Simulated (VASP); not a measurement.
# InSb (I-4m2) in VASP: notebook, part 2 of 2

VASP 6.6.1. Earlier steps stand in the parts before.

### Step 3. Single point, PBEsol (strain +0.000 along x and y, -0.030 along z)

Input file INCAR:

```
SYSTEM = InSb
PREC     = Accurate       ! precision mode
ENCUT    = 520            ! plane-wave cutoff, eV
EDIFF    = 1E-6           ! SCF threshold, eV
ISMEAR   = 0              ! smearing method
SIGMA    = 0.15           ! smearing width, eV
LREAL    = .False.        ! projectors in reciprocal space
LASPH    = .True.         ! aspherical terms in the spheres
NELM     = 60             ! most SCF steps
ALGO     = Normal         ! electronic algorithm
ISIF     = 2              ! what is computed and relaxed
LWAVE    = .False.        ! write WAVECAR
LCHARG   = .True.         ! write CHGCAR
GGA      = PS             ! functional
LELF     = .True.         ! ELF
LVHAR    = .True.       
NBANDS   = 16             ! bands
```

Input file KPOINTS:

```
regular mesh
0
Gamma
  12 12 12
  0 0 0
```

Input file POSCAR:

```
InSb
1.0
    0.0000000000      3.2391000000      3.1419270000
    3.2391000000      0.0000000000      3.1419270000
    3.2391000000      3.2391000000      0.0000000000
In Sb
1 1
Direct
    0.0000000000      0.0000000000      0.0000000000
    0.7500000000      0.7500000000      0.7500000000
```

Potentials or basis: VASP PAW PBE potentials, release 64 (In_d, Sb).

On the command line:

```bash
cat potpaw_PBE.64/In_d/POTCAR potpaw_PBE.64/Sb/POTCAR > POTCAR
mpirun -np 1 vasp_std > vasp.out
```

OUTCAR:

```text
SYSTEM = InSb
   PREC = Accurate
   ENCUT = 520
   EDIFF = 1E-6
   ISMEAR = 0
   LREAL = .False.
   LASPH = .True.
   NELM = 60
   ISIF = 2
   GGA = PS

 ion  position               nearest neighbor table
   1  0.000  0.000  0.000-   2 2.78   2 2.78   2 2.78   2 2.78
   2  0.750  0.750  0.750-   1 2.78   1 2.78   1 2.78   1 2.78

  LATTYP: Found a body centered tetragonal cell.
 ALAT       =     4.5807791499
 C/A-ratio  =     1.3717871555

  Lattice vectors:

 A1 = (   0.0000000000,  -3.2391000000,  -3.1419270000)
 A2 = (   0.0000000000,   3.2391000000,  -3.1419270000)
 A3 = (   3.2391000000,   0.0000000000,   3.1419270000)

Analysis of symmetry for initial positions (statically):
=====================================================================
 Subroutine PRICEL returns:
 Original cell was already a primitive cell.

 Routine SETGRP: Setting up the symmetry group for a
 body centered tetragonal supercell.

 Subroutine GETGRP returns: Found  8 space group operations
 (whereof  8 operations were pure point group operations)
 out of a pool of 16 trial point group operations.

The static configuration has the point symmetry D_2d.

Analysis of symmetry for dynamics (positions and initial velocities):
=====================================================================
 Subroutine PRICEL returns:
 Original cell was already a primitive cell.

 Routine SETGRP: Setting up the symmetry group for a
 body centered tetragonal supercell.

 Subroutine GETGRP returns: Found  8 space group operations
 (whereof  8 operations were pure point group operations)
 out of a pool of 16 trial point group operations.

The dynamic configuration has the point symmetry D_2d.

 Subroutine INISYM returns: Found  8 space group operations
 (whereof  8 operations are pure point group operations),
 and found     1 'primitive' translations

----------------------------------------------------------------------------------------

                                     Primitive cell

  volume of cell :      65.9287

  direct lattice vectors                    reciprocal lattice vectors
     0.000000000  3.239100000  3.141927000    -0.154363867  0.154363867  0.159138007
     3.239100000  0.000000000  3.141927000     0.154363867 -0.154363867  0.159138007
     3.239100000  3.239100000  0.000000000     0.154363867  0.154363867 -0.159138007

  length of vectors
     4.512590618  4.512590618  4.580779150     0.270150535  0.270150535  0.270150535

  position of ions in fractional coordinates (direct lattice)
     0.000000000  0.000000000  0.000000000
     0.750000000  0.750000000  0.750000000

  ion indices of the primitive-cell ions
   primitive index   ion index
                 1           1
                 2           2

----------------------------------------------------------------------------------------

 KPOINTS: regular mesh

Automatic generation of k-mesh.
 Grid dimensions read from file:
 generate k-points for:   12   12   12

 Generating k-lattice:

  Cartesian coordinates                     Fractional coordinates (reciprocal lattice)
    -0.012863656  0.012863656  0.013261501     0.083333333 -0.000000000  0.000000000
     0.012863656 -0.012863656  0.013261501    -0.000000000  0.083333333  0.000000000
     0.012863656  0.012863656 -0.013261501     0.000000000  0.000000000  0.083333333

  Length of vectors
     0.022512545  0.022512545  0.022512545

  Shift w.r.t. Gamma in fractional coordinates (k-lattice)
     0.000000000  0.000000000  0.000000000

 Subroutine IBZKPT returns following result:
 ===========================================

 Found    163 irreducible k-points:

 Following reciprocal coordinates:
            Coordinates               Weight
  0.000000  0.000000  0.000000      1.000000
  0.083333  0.000000  0.000000      8.000000
  0.166667  0.000000  0.000000      8.000000
  0.250000  0.000000  0.000000      8.000000
  0.333333 -0.000000  0.000000      8.000000
  0.416667  0.000000  0.000000      8.000000
[... 16 lines left out ...]
  0.500000  0.166667  0.000000      8.000000
 -0.416667  0.166667  0.000000      8.000000
 [... further k-points ...]
   k-points           NKPTS =    163   k-points in BZ     NKDIM =    163   number of bands    NBANDS=     16
   number of dos      NEDOS =    301   number of ions     NIONS =      2
   total plane-waves  NPLWV =  46656
   dimension x,y,z NGX =    36 NGY =   36 NGZ =   36
   dimension x,y,z NGXF=    72 NGYF=   72 NGZF=   72
   ions per type =               1   1
   NGX,Y,Z   is equivalent  to a cutoff of  13.26, 13.26, 13.07 a.u.
   NGXF,Y,Z  is equivalent  to a cutoff of  26.53, 26.53, 26.13 a.u.
 SYSTEM =  InSb
   PREC   = accura    normal or accurate (medium, high low for compatibility)
   ISTART =      0    job   : 0-new  1-cont  2-samecut
   ICHARG =      2    charge: 1-file 2-atom 10-const
   ISPIN  =      1    spin polarized calculation?
   LNONCOLLINEAR =      F non collinear calculations
   LSORBIT =      F    spin-orbit coupling
   LASPH  =      T    aspherical Exc in radial PAW
   ENCUT  =  520.0 eV  38.22 Ry    6.18 a.u.   8.39  8.39  8.52*2*pi/ulx,y,z
   NELM   =     60;   NELMIN=  2; NELMDL= -5     # of ELM steps
   EDIFF  = 0.1E-05   stopping-criterion for ELM
   LREAL  =      F    real-space projection
   EDIFFG = 0.1E-04   stopping-criterion for IOM
   NSW    =      0    number of steps for IOM
   IBRION =     -1    ionic relax: 0-MD 1-quasi-New 2-CG
   NFREE  =      0    steps in history (QN), initial steepest desc. (CG)
   ISIF   =      2    stress and relaxation
   ISYM   =      2    0-nonsym 1-usesym 2-fastsym
   POTIM  = 0.5000    time-step for ionic-motion
   TEBEG  =    0.0;   TEEND  =   0.0 temperature during run
   PSTRESS=    0.0 pullay stress
   NELECT =      18.0000    total number of electrons
   NUPDOWN=      -1.0000    fix difference up-down
   EMIN   =  10.00;   EMAX   =-10.00  energy-range for DOS
   EFERMI =   0.00;   METHOD = LEGACY
   ISMEAR =     0;   SIGMA  =   0.15  broadening in eV -4-tet -1-fermi 0-gaus
   EFERMI_NEDOS =   21; number of points for ismear=-14 and -15
   IALGO  =     38    algorithm
   IMIX   =      4    mixing-type and parameters
     AMIX     =   0.40;   BMIX     =  1.00
     AMIX_MAG =   1.60;   BMIX_MAG =  1.00
  volume/ion in A,a.u.               =      32.96       222.45
  Fermi-wavevector in a.u.,A,eV,Ry     =   1.062040  2.006964 15.346395  1.127928
  Thomas-Fermi vector in A             =   2.197477
   LORBIT       =      0    0 simple, 1 ext, 2 COOP (PROOUT), +10 PAW based schemes
   GGA     = PS    functional components
   LHFCALC =     F    Hartree Fock is set to
   AEXX    =    0.0000 exact exchange contribution
   IVDW    =     0    specifies the selected vdW correction
   LEPSILON=     F    determine dielectric tensor
   LRPA    =     F    only Hartree local field effects (RPA)
 non-spin polarized calculation
 Gauss-broadening in eV      SIGMA  =   0.15
  energy-cutoff  :      520.00
  volume of cell :       65.93
 maximum number of plane-waves:      1801
 NGX is ok and might be reduce to    36

 number of electron      17.9999998 magnetization

 Free energy of the ion-electron system (eV)
  ---------------------------------------------------
  ext. energy  EPLUGINS =         0.00000000
  ---------------------------------------------------
  free energy    TOTEN  =        -7.67302612 eV

  energy without entropy =       -7.67280465  energy(sigma->0) =       -7.67291539

 E-fermi :   5.4260     XC(G=0):  -9.0024

 val. band max:        5.3928864189   @ k =   0.0000   0.0000   0.0000
 cond. band min:       5.8080305621   @ k =   0.5000   0.0000   0.0000
 fundamental gap:      0.4151441431
 Fermi energy:         5.4260431106

 k-point     1 :       0.0000    0.0000    0.0000
  band No.  band energies     occupation
      1      -9.3203      2.00000
      2      -9.3203      2.00000
      3      -9.3145      2.00000
      4      -9.2245      2.00000
      5      -9.2214      2.00000
      6      -5.6556      2.00000
[... 8 lines left out ...]
     15      13.4113      0.00000
     16      13.8396      0.00000
[... 419 lines left out ...]
 k-point    24 :      -0.4167    0.1667    0.0000
  band No.  band energies     occupation
      1      -9.3805      2.00000
      2      -9.2917      2.00000
      3      -9.2911      2.00000
      4      -9.2281      2.00000
      5      -9.2186      2.00000
      6      -4.0348      2.00000
[... 8 lines left out ...]
     15      13.5929      0.00000
     16      13.9365      0.00000

 [... further k-points ...]

------------------------ aborting loop because EDIFF is reached ----------------------------------------

  FORCE on cell =-STRESS in cart. coord.  units (eV):
  Direction    XX          YY          ZZ          XY          YZ          ZX
  --------------------------------------------------------------------------------------
  -------------------------------------------------------------------------------------
  Total        0.8739123      0.8739123      1.1891378      0.0000000     -0.0000000      0.0000000
  in kB       21.2375111     21.2375111     28.8980128      0.0000000     -0.0000000      0.0000000
  external PRESSURE =      23.7910117 kB  Pullay stress =       0.0000000 kB

 VOLUME and BASIS-vectors are now :
 -----------------------------------------------------------------------------
  energy-cutoff  :      520.00
  volume of cell :       65.93
      direct lattice vectors                 reciprocal lattice vectors
     0.000000000  3.239100000  3.141927000    -0.154363867  0.154363867  0.159138007
     3.239100000  0.000000000  3.141927000     0.154363867 -0.154363867  0.159138007
     3.239100000  3.239100000  0.000000000     0.154363867  0.154363867 -0.159138007

 POSITION                                       TOTAL-FORCE (eV/Angst)
 -----------------------------------------------------------------------------------
      0.00000      0.00000      0.00000        -0.000000     -0.000000     -0.000000
      4.85865      4.85865      4.71289         0.000000      0.000000      0.000000
 -----------------------------------------------------------------------------------
    total drift:                                0.000000      0.000000      0.000000

  FREE ENERGIE OF THE ION-ELECTRON SYSTEM (eV)
  ---------------------------------------------------
  free  energy   TOTEN  =        -7.6730261175 eV

  energy  without entropy=       -7.6728046541  energy(sigma->0) =       -7.67291539
```

Run time: 3 min. Hardware: 1 thread of Intel Xeon Platinum 8375C at 2.90GHz (Ice Lake), shared host; peak memory 0.33 GiB.

Results:

```
Free energy            : -7.6730 eV
Pressure               : 2.4 GPa
Band gap on the k mesh : 0.15 eV
```

Caveat: the cell differs from its parent crystal (strain +0.000 along x and y, -0.030 along z); the smearing spreads over this small gap; semilocal functionals underestimate gaps, and a narrow one can read as zero; the PAW data sets were made with another functional, which shifts forces and pressure a little; spin-orbit coupling is left out, which moves the levels of the heavy elements. A k mesh can miss the band edges.

The gap in the log of VASP goes by the Fermi energy; the results here count the filled bands.